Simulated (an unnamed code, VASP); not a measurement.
## Si5NiO12 in VASP and in the unnamed code

INCAR

```
PREC = Accurate ; ENCUT = 520
EDIFF = 1E-6 ; ISMEAR = 0
SIGMA = 0.05 ; LREAL = Auto
LASPH = T ; NELM = 150
ALGO = Normal ; ISIF = 2
LWAVE = F ; LCHARG = T
ISPIN = 2 ; MAGMOM = 4 0 0 0 0 0 0 0 0 0 0 0 0 0 0 0 0 0
LORBIT = 11 ; LMAXMIX = 4
LDAU = T ; LDAUTYPE = 2
LDAUL = 2 -1 -1 ; LDAUU = 7 0 0
LDAUJ = 0 0 0 ; LDAUPRINT = 1
GGA = PS ; LVHAR = T
NBANDS = 70 ; KPAR = 4
```

File KPOINTS:

```
regular mesh
0
Gamma
  4 4 3
```

Contents of POSCAR:

```
Si5NiO12
1.0
    9.8327200000      0.0000000000      0.0000000000
   -2.4581800000      4.2576927000      0.0000000000
    0.0000000000      0.0000000000      5.4084000000
Ni Si O
1 5 12
Direct
    0.2276730509      0.0167602132      0.6729315115
    0.7327447177      0.9822286950      0.6596868457
    0.9955031988      0.4569620289      0.3361602475
    0.5019566314      0.4560873913      0.3242791530
    0.2723466675      0.5663218984      0.0193944739
    0.7693824824      0.5215083281      0.9891612292
    0.2005962525      0.3375042496      0.7777810626
    0.7047173918      0.2536846634      0.7758837011
    0.3643616813      0.1172396500      0.4218935507
    0.8583674432      0.1173683190      0.4332581123
    0.4353541174      0.5941417731      0.1126439093
    0.9334413600      0.5751193706      0.1041009841
    0.1428784063      0.4226063247      0.2408122776
    0.6414641766      0.4105526909      0.2103090048
    0.0409574612      0.7049881868      0.5639303615
    0.5676724717      0.7039345913      0.5531612583
    0.3062425160      0.9129617074      0.9362867776
    0.7998856691      0.8507141800      0.8740508076
```

Input for the unnamed code:

```yaml
crystal:
  lattice:
    - [9.83272, 0.0, 0.0]
    - [-2.45818, 4.2576927, 0.0]
    - [0.0, 0.0, 5.4084]
  atoms:
    - { symbol: Ni, position: [0.2276730509, 0.0167602132, 0.6729315115], spin: 4.0 }
    - { symbol: Si, position: [0.7327447177, 0.982228695, 0.6596868457] }
    - { symbol: Si, position: [0.9955031988, 0.4569620289, 0.3361602475] }
    - { symbol: Si, position: [0.5019566314, 0.4560873913, 0.324279153] }
    - { symbol: Si, position: [0.2723466675, 0.5663218984, 0.0193944739] }
    - { symbol: Si, position: [0.7693824824, 0.5215083281, 0.9891612292] }
    - { symbol: O, position: [0.2005962525, 0.3375042496, 0.7777810626] }
    - { symbol: O, position: [0.7047173918, 0.2536846634, 0.7758837011] }
    - { symbol: O, position: [0.3643616813, 0.11723965, 0.4218935507] }
    - { symbol: O, position: [0.8583674432, 0.117368319, 0.4332581123] }
    - { symbol: O, position: [0.4353541174, 0.5941417731, 0.1126439093] }
    - { symbol: O, position: [0.93344136, 0.5751193706, 0.1041009841] }
    - { symbol: O, position: [0.1428784063, 0.4226063247, 0.2408122776] }
    - { symbol: O, position: [0.6414641766, 0.4105526909, 0.2103090048] }
    - { symbol: O, position: [0.0409574612, 0.7049881868, 0.5639303615] }
    - { symbol: O, position: [0.5676724717, 0.7039345913, 0.5531612583] }
    - { symbol: O, position: [0.306242516, 0.9129617074, 0.9362867776] }
    - { symbol: O, position: [0.7998856691, 0.85071418, 0.8740508076] }
basis:
  ecutwfc: 420
  ecutrho_ratio: 4
kpoints:
  mp_grid: { grid: [4, 4, 3] }
hamiltonian:
  xc: pbesol
  hubbard: { sites: [{ site: 0, l: d, u_eff: 7.0 }] }
scf:
  occupations: { method: gaussian, width: 0.05 }
  lower_state_search: "off"
  max_iter: 150
output:
  forces: true
  stress: true
  eigenvalues: true
  populations: true
  hubbard: { sites: [{ site: 0, l: d }] }
magnetization:
  spin_polarized: true
```

Alike in both runs: task single point; functional PBEsol; k mesh 4 × 4 × 3; occupations gaussian, width 0.05 eV; collinear spin; Hubbard terms Ni d U = 7.0 eV.

|  | VASP | unnamed code |
| --- | --- | --- |
| version | VASP 6.6.1 | unnamed code |
| potentials or method | VASP PAW PBE potentials, release 64 (Ni, Si, O) | scalar-relativistic, plane waves, PAW |
| plane-wave cutoff (eV) | 520 | 420 |
| valence electrons in the cell | 102 | 110 |

```csv
,VASP,unnamed code,unnamed code less VASP
pressure (GPa),0.6,1.8,+1.17
"traceless stress, the component that is largest in VASP (GPa)",-0.62,-0.59,+0.031
rms of the force components (eV/Å),0.215,0.092,-0.1223
net moment per atom (μB),0.22,0.22,0.000
size of the moment on the site where the two differ most (μB),2.19,1.95,-0.236
```

VASP's potentials were made for PBE, not for PBEsol. Site moments also hang on the region over which each program counts them. The programs project onto different local orbitals, so the same U acts differently, and such runs can settle in different states. Atom by atom the forces differ by 0.289 eV/Å (rms over components). VASP's potentials hold 102 valence electrons a cell and the unnamed code's 110, so a difference there can come from the potentials and not from the codes.

The k mesh is coarse, so the values compare programs but aren't converged.

Time and hardware:

|  | VASP | unnamed code |
| --- | --- | --- |
| wall time | not given | 41 s |
| run on | 4 cores (one MPI rank each) | 8 threads |
| processor | virtual AMD Turin | Arm Neoverse V2 |
| launch command | `mpirun -np 4 vasp_std > vasp.out` | `dft run input.yaml --threads 8 --pin off --max-ram 16384MiB --backend cpu --events-out ev --progress --plain --runs-dir out` |

Each run was timed once on a shared host, so it is rough. A time includes anything else that the run computed. The unnamed code was a development build.
